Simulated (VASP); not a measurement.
# Ti2MnGeS4 (I-42m) in VASP: single point with r2SCAN

Aim: the single point of Ti2MnGeS4 with r2SCAN.

All numbers are computed with VASP 6.6.1; they aren't measurements. Logs are shortened: lines on timing, memory, paths and dates and some standing lists are left out, and cuts for length are marked.

## (1) The cell of the first run

It takes space group I-42m (No. 121, tetragonal). Conventional cell: a = 5.396 Å, b = 5.396 Å, c = 10.574 Å, α = 90.00°, β = 90.00°, γ = 90.00°. Within 3.2 Å of Mn (site symmetry -42m) lie 4 S at 2.44 Å. Ge (site symmetry -42m) has 4 S at 2.19 Å within 2.9 Å. Ti (site symmetry -4) has 4 S at 2.34 Å within 3.1 Å. S (site symmetry m) has 1 Ge at 2.19 Å and 2 Ti at 2.34 Å and 1 Mn at 2.44 Å within 2.9 Å.

## (2) Single point, r2SCAN

POSCAR

```
Ti2MnGeS4
1.0
    0.0000000000      5.3961254100      0.0000000000
    5.3961254100      0.0000000000      0.0000000000
    2.6980627100      2.6980627100     -5.2870626800
Mn Ge Ti S
1 1 2 4
Direct
    0.0000000000      0.0000000000      0.0000000000
    0.5000000000      0.5000000000      0.0000000000
    0.7500000000      0.2500000000      0.5000000000
    0.2500000000      0.7500000000      0.5000000000
    0.3931000000      0.3931000000      0.7534000000
    0.6069000000      0.1465000000      0.2466000000
    0.8535000000      0.8535000000      0.7534000000
    0.1465000000      0.6069000000      0.2466000000
```

INCAR.step1

```
SYSTEM = Ti2MnGeS4
PREC     = Accurate       ! precision mode
ENCUT    = 520            ! plane-wave cutoff, eV
ISMEAR   = -5             ! smearing method
SIGMA    = 0.1            ! smearing width, eV
LREAL    = .False.        ! projectors in reciprocal space
LASPH    = .True.         ! aspherical terms in the spheres
NELM     = 100            ! most SCF steps
LMAXMIX  = 4              ! l up to which the mixer works
GGA      = PE             ! functional
ALGO     = Normal         ! electronic algorithm
EDIFF    = 1E-4           ! SCF threshold, eV
LWAVE    = .True.         ! write WAVECAR
LCHARG   = .False.        ! write CHGCAR
```

INCAR.step2

```
SYSTEM = Ti2MnGeS4
PREC     = Accurate       ! precision mode
ENCUT    = 520            ! plane-wave cutoff, eV
EDIFF    = 1E-6           ! SCF threshold, eV
ISMEAR   = -5             ! smearing method
SIGMA    = 0.1            ! smearing width, eV
LREAL    = .False.        ! projectors in reciprocal space
LASPH    = .True.         ! aspherical terms in the spheres
NELM     = 100            ! most SCF steps
ALGO     = Normal         ! electronic algorithm
ISIF     = 2              ! what is computed and relaxed
LWAVE    = .False.        ! write WAVECAR
LCHARG   = .False.        ! write CHGCAR
LMAXMIX  = 4              ! l up to which the mixer works
METAGGA  = R2SCAN         ! meta-GGA
LMIXTAU  = .True.       
LORBIT   = 11             ! projections on sites
ISTART   = 1
```

KPOINTS

```
regular mesh
0
Gamma
  5 5 5
  0 0 0
```

Potentials or basis: VASP PAW PBE potentials, release 64 (Mn_pv, Ge_d, Ti_sv, S).

Launch:

```sh
> cat potpaw_PBE.64/Mn_pv/POTCAR potpaw_PBE.64/Ge_d/POTCAR potpaw_PBE.64/Ti_sv/POTCAR potpaw_PBE.64/S/POTCAR > POTCAR
> cp INCAR.step1 INCAR
> mpirun -np 1 vasp_std > vasp.out
> cp INCAR.step2 INCAR
> mpirun -np 1 vasp_std > vasp.out
```

OUTCAR:

```text
SYSTEM = Ti2MnGeS4
   PREC = Accurate
   ENCUT = 520
   EDIFF = 1E-6
   ISMEAR = -5
   LREAL = .False.
   LASPH = .True.
   NELM = 100
   ISIF = 2
   METAGGA = R2SCAN
   LORBIT = 11
   ISTART = 1

 ion  position               nearest neighbor table
   1  0.000  0.000  0.000-   5 2.44   6 2.44   8 2.44   7 2.44
   2  0.500  0.500  0.000-   7 2.19   6 2.19   8 2.19   5 2.19
   3  0.750  0.250  0.500-   8 2.34   7 2.34   5 2.34   6 2.34
   4  0.250  0.750  0.500-   6 2.34   7 2.34   5 2.34   8 2.34
   5  0.393  0.393  0.753-   2 2.19   3 2.34   4 2.34   1 2.44
   6  0.607  0.147  0.247-   2 2.19   4 2.34   3 2.34   1 2.44
   7  0.853  0.853  0.753-   2 2.19   3 2.34   4 2.34   1 2.44
   8  0.147  0.607  0.247-   2 2.19   3 2.34   4 2.34   1 2.44

  LATTYP: Found a body centered tetragonal cell.
 ALAT       =     5.3961254100
 C/A-ratio  =     1.9595773924

  Lattice vectors:

 A1 = (  -2.6980627100,   2.6980627000,   5.2870626800)
 A2 = (   2.6980627000,  -2.6980627100,   5.2870626800)
 A3 = (   2.6980627100,   2.6980627100,  -5.2870626800)

Analysis of symmetry for initial positions (statically):
=====================================================================
 Subroutine PRICEL returns:
 Original cell was already a primitive cell.

 Routine SETGRP: Setting up the symmetry group for a
 body centered tetragonal supercell.

 Subroutine GETGRP returns: Found  8 space group operations
 (whereof  8 operations were pure point group operations)
 out of a pool of 16 trial point group operations.

The static configuration has the point symmetry D_2d.

Analysis of symmetry for dynamics (positions and initial velocities):
=====================================================================
 Subroutine PRICEL returns:
 Original cell was already a primitive cell.

 Routine SETGRP: Setting up the symmetry group for a
 body centered tetragonal supercell.

 Subroutine GETGRP returns: Found  8 space group operations
 (whereof  8 operations were pure point group operations)
 out of a pool of 16 trial point group operations.

The dynamic configuration has the point symmetry D_2d.

 Subroutine INISYM returns: Found  8 space group operations
 (whereof  8 operations are pure point group operations),
 and found     1 'primitive' translations

----------------------------------------------------------------------------------------

                                     Primitive cell

  volume of cell :     153.9496

  direct lattice vectors                    reciprocal lattice vectors
     0.000000000  5.396125410  0.000000000     0.000000000  0.185318154  0.094570470
     5.396125410  0.000000000  0.000000000     0.185318154  0.000000000  0.094570470
     2.698062710  2.698062710 -5.287062680     0.000000000  0.000000000 -0.189140939

  length of vectors
     5.396125410  5.396125410  6.520131636     0.208053820  0.208053820  0.189140939

  position of ions in fractional coordinates (direct lattice)
     0.000000000  0.000000000  0.000000000
     0.500000000  0.500000000  0.000000000
     0.750000000  0.250000000  0.500000000
     0.250000000  0.750000000  0.500000000
     0.393100000  0.393100000  0.753400000
     0.606900000  0.146500000  0.246600000
     0.853500000  0.853500000  0.753400000
     0.146500000  0.606900000  0.246600000

  ion indices of the primitive-cell ions
   primitive index   ion index
                 1           1
                 2           2
                 3           3
                 4           4
                 5           5
                 6           6
                 7           7
                 8           8

----------------------------------------------------------------------------------------

 KPOINTS: regular mesh

Automatic generation of k-mesh.
 Grid dimensions read from file:
 generate k-points for:    5    5    5

 Generating k-lattice:

  Cartesian coordinates                     Fractional coordinates (reciprocal lattice)
     0.000000000  0.037063631  0.018914094     0.200000000  0.000000000  0.000000000
     0.037063631  0.000000000  0.018914094     0.000000000  0.200000000  0.000000000
     0.000000000  0.000000000 -0.037828188     0.000000000  0.000000000  0.200000000

  Length of vectors
     0.041610764  0.041610764  0.037828188

  Shift w.r.t. Gamma in fractional coordinates (k-lattice)
     0.000000000  0.000000000  0.000000000

 TETIRR: Found    161 inequivalent tetrahedra from      750

 Subroutine IBZKPT returns following result:
 ===========================================

 Found     18 irreducible k-points:

 Following reciprocal coordinates:
            Coordinates               Weight
  0.000000  0.000000  0.000000      1.000000
  0.200000  0.000000  0.000000      8.000000
  0.400000  0.000000 -0.000000      8.000000
  0.200000  0.200000  0.000000      8.000000
  0.400000  0.200000 -0.000000     16.000000
 -0.400000  0.200000  0.000000     16.000000
[... 10 lines left out ...]
  0.000000  0.000000  0.400000      2.000000
 -0.200000  0.000000  0.400000      4.000000
   k-points           NKPTS =     18   k-points in BZ     NKDIM =     18   number of bands    NBANDS=     45
   number of dos      NEDOS =    301   number of ions     NIONS =      8
   total plane-waves  NPLWV =  76800
   dimension x,y,z NGX =    40 NGY =   40 NGZ =   48
   dimension x,y,z NGXF=    80 NGYF=   80 NGZF=   96
   ions per type =               1   1   2   4
   NGX,Y,Z   is equivalent  to a cutoff of  12.32, 12.32, 12.24 a.u.
   NGXF,Y,Z  is equivalent  to a cutoff of  24.65, 24.65, 24.48 a.u.
 SYSTEM =  Ti2MnGeS4
   PREC   = accura    normal or accurate (medium, high low for compatibility)
   ISTART =      1    job   : 0-new  1-cont  2-samecut
   ICHARG =      0    charge: 1-file 2-atom 10-const
   ISPIN  =      1    spin polarized calculation?
   LNONCOLLINEAR =      F non collinear calculations
   LSORBIT =      F    spin-orbit coupling
   LASPH  =      T    aspherical Exc in radial PAW
   ENCUT  =  520.0 eV  38.22 Ry    6.18 a.u.  10.03 10.03 12.12*2*pi/ulx,y,z
   NELM   =    100;   NELMIN=  2; NELMDL=  0     # of ELM steps
   EDIFF  = 0.1E-05   stopping-criterion for ELM
   LREAL  =      F    real-space projection
   EDIFFG = 0.1E-04   stopping-criterion for IOM
   NSW    =      0    number of steps for IOM
   IBRION =     -1    ionic relax: 0-MD 1-quasi-New 2-CG
   NFREE  =      0    steps in history (QN), initial steepest desc. (CG)
   ISIF   =      2    stress and relaxation
   ISYM   =      2    0-nonsym 1-usesym 2-fastsym
   POTIM  = 0.5000    time-step for ionic-motion
   TEBEG  =    0.0;   TEEND  =   0.0 temperature during run
   PSTRESS=    0.0 pullay stress
   NELECT =      75.0000    total number of electrons
   NUPDOWN=      -1.0000    fix difference up-down
   EMIN   =  10.00;   EMAX   =-10.00  energy-range for DOS
   EFERMI =   0.00;   METHOD = LEGACY
   ISMEAR =    -5;   SIGMA  =   0.10  broadening in eV -4-tet -1-fermi 0-gaus
   EFERMI_NEDOS =   21; number of points for ismear=-14 and -15
   IALGO  =     38    algorithm
   IMIX   =      4    mixing-type and parameters
     AMIX     =   0.40;   BMIX     =  1.00
     AMIX_MAG =   1.60;   BMIX_MAG =  1.00
  volume/ion in A,a.u.               =      19.24       129.86
  Fermi-wavevector in a.u.,A,eV,Ry     =   1.288158  2.434265 22.576835  1.659351
  Thomas-Fermi vector in A             =   2.420129
   LORBIT       =     11    0 simple, 1 ext, 2 COOP (PROOUT), +10 PAW based schemes
   METAGGA = R2SCAN    functional components
   LHFCALC =     F    Hartree Fock is set to
   AEXX    =    0.0000 exact exchange contribution
   IVDW    =     0    specifies the selected vdW correction
   LEPSILON=     F    determine dielectric tensor
   LRPA    =     F    only Hartree local field effects (RPA)
 non-spin polarized calculation
 Fermi weights with tetrahedron method with Bloechl corrections
  energy-cutoff  :      520.00
  volume of cell :      153.95
 maximum number of plane-waves:      4158
   NGX = 21   NGY = 21   NGZ = 25

 number of electron      75.0000007 magnetization

 Free energy of the ion-electron system (eV)
  ---------------------------------------------------
  ext. energy  EPLUGINS =         0.00000000
  ---------------------------------------------------
  free energy    TOTEN  =       -89.09104903 eV

  energy without entropy =      -89.09104903  energy(sigma->0) =      -89.09104903

 E-fermi :   6.7210     XC(G=0): -10.7998

 val. band max:        6.7265296742   @ k =  -0.4000   0.0000   0.2000
 cond. band min:       6.6631342990   @ k =  -0.4000   0.4000   0.0000
 fundamental gap:     -0.0633953752
 Fermi energy:         6.7209571451

 k-point     1 :       0.0000    0.0000    0.0000
  band No.  band energies     occupation
      1     -53.1556      2.00000
      2     -53.1524      2.00000
      3     -42.5278      2.00000
      4     -42.5278      2.00000
      5     -42.4871      2.00000
      6     -28.4837      2.00000
[... 37 lines left out ...]
     44       7.8331      0.00000
     45       8.1222      0.00000

 k-point     2 :       0.2000    0.0000    0.0000
  band No.  band energies     occupation
      1     -53.1553      2.00000
      2     -53.1527      2.00000
      3     -42.5278      2.00000
      4     -42.5278      2.00000
      5     -42.4872      2.00000
      6     -28.4827      2.00000
[... 760 lines left out ...]
 k-point    18 :      -0.2000    0.0000    0.4000
  band No.  band energies     occupation
      1     -53.1553      2.00000
      2     -53.1527      2.00000
      3     -42.5278      2.00000
      4     -42.5278      2.00000
      5     -42.4871      2.00000
      6     -28.4832      2.00000
[... 37 lines left out ...]
     44       8.0958      0.00000
     45       8.1850      0.00000

------------------------ aborting loop because EDIFF is reached ----------------------------------------

  FORCE on cell =-STRESS in cart. coord.  units (eV):
  Direction    XX          YY          ZZ          XY          YZ          ZX
  --------------------------------------------------------------------------------------
  -------------------------------------------------------------------------------------
  Total       -0.3176793     -0.3176793      2.4607238      0.0000000     -0.0000000     -0.0000000
  in kB       -3.3061376     -3.3061376     25.6091356      0.0000000     -0.0000000     -0.0000000
  external PRESSURE =       6.3322868 kB  Pullay stress =       0.0000000 kB

 VOLUME and BASIS-vectors are now :
 -----------------------------------------------------------------------------
  energy-cutoff  :      520.00
  volume of cell :      153.95
      direct lattice vectors                 reciprocal lattice vectors
     0.000000000  5.396125410  0.000000000     0.000000000  0.185318154  0.094570470
     5.396125410  0.000000000  0.000000000     0.185318154  0.000000000  0.094570470
     2.698062710  2.698062710 -5.287062680     0.000000000  0.000000000 -0.189140939

 POSITION                                       TOTAL-FORCE (eV/Angst)
 -----------------------------------------------------------------------------------
      0.00000      0.00000      0.00000        -0.000000      0.000000      0.000000
      2.69806      2.69806      0.00000        -0.000000      0.000000      0.000000
      2.69806      5.39613     -2.64353        -0.000000      0.000000      0.000000
      5.39613      2.69806     -2.64353        -0.000000      0.000000      0.000000
      4.15394      4.15394     -3.98327        -1.662435     -1.662435     -0.123506
      1.45587      3.94025     -1.30379        -1.662435      1.662435      0.123506
      6.63831      6.63831     -3.98327         1.662435      1.662435     -0.123506
      3.94025      1.45587     -1.30379         1.662435     -1.662435      0.123506
 -----------------------------------------------------------------------------------
    total drift:                               -0.000230     -0.000230      0.000059

  FREE ENERGIE OF THE ION-ELECTRON SYSTEM (eV)
  ---------------------------------------------------
  free  energy   TOTEN  =       -89.0910490344 eV

  energy  without entropy=      -89.0910490344  energy(sigma->0) =      -89.09104903

 total charge

# of ion       s       p       d       tot
------------------------------------------
    1        0.208   6.152   5.208  11.568
    2        1.180   1.206  10.193  12.579
    3        2.169   6.130   1.974  10.273
    4        2.169   6.130   1.974  10.273
    5        1.311   2.463   0.000   3.774
    6        1.311   2.463   0.000   3.774
    7        1.311   2.463   0.000   3.774
    8        1.311   2.463   0.000   3.774
--------------------------------------------------
tot         10.972  29.470  19.349  59.791
```

Run time: 7.9 min. Hardware: 1 thread of Intel Xeon Platinum 8488C (Sapphire Rapids), shared host; peak memory 0.37 GiB.

Results:

- Free energy: -89.0910 eV
- Pressure: 0.6 GPa
- Largest force: 2.354 eV/Å
- Band gap on the k mesh: zero (an odd number of electrons rules out a gap without spin polarisation)
- Valence electrons inside the program's atomic spheres: Mn 11.57; Ge 12.58; Ti 10.27; S 3.77

Forces in eV/Å, atoms in the order of the input:
```
Mn   0.000  0.000  0.000
Ge   0.000  0.000  0.000
Ti   0.000  0.000  0.000
Ti   0.000  0.000  0.000
S   -1.662 -1.662 -0.124
S   -1.662  1.662  0.124
S    1.662  1.662 -0.124
S    1.662 -1.662  0.124
```

Levels at points of the mesh, in eV from the Fermi level:
```
           k point  band 35  band 36  band 37  band 38  band 39  band 40
(0.00, 0.00, 0.00)    -0.73    -0.73    -0.49    -0.01     0.67     0.69
```

Caveat: the PAW data sets were made with another functional, which shifts forces and pressure a little; the run has no spin polarisation; semilocal functionals often make such compounds metallic where correlation or magnetic order opens a gap, which also shifts bond lengths; tetrahedron occupations give inexact forces and stress in metals. With open d or f shells a metallic result of r2SCAN can be an artefact of self-interaction; +U or a hybrid may open a gap.
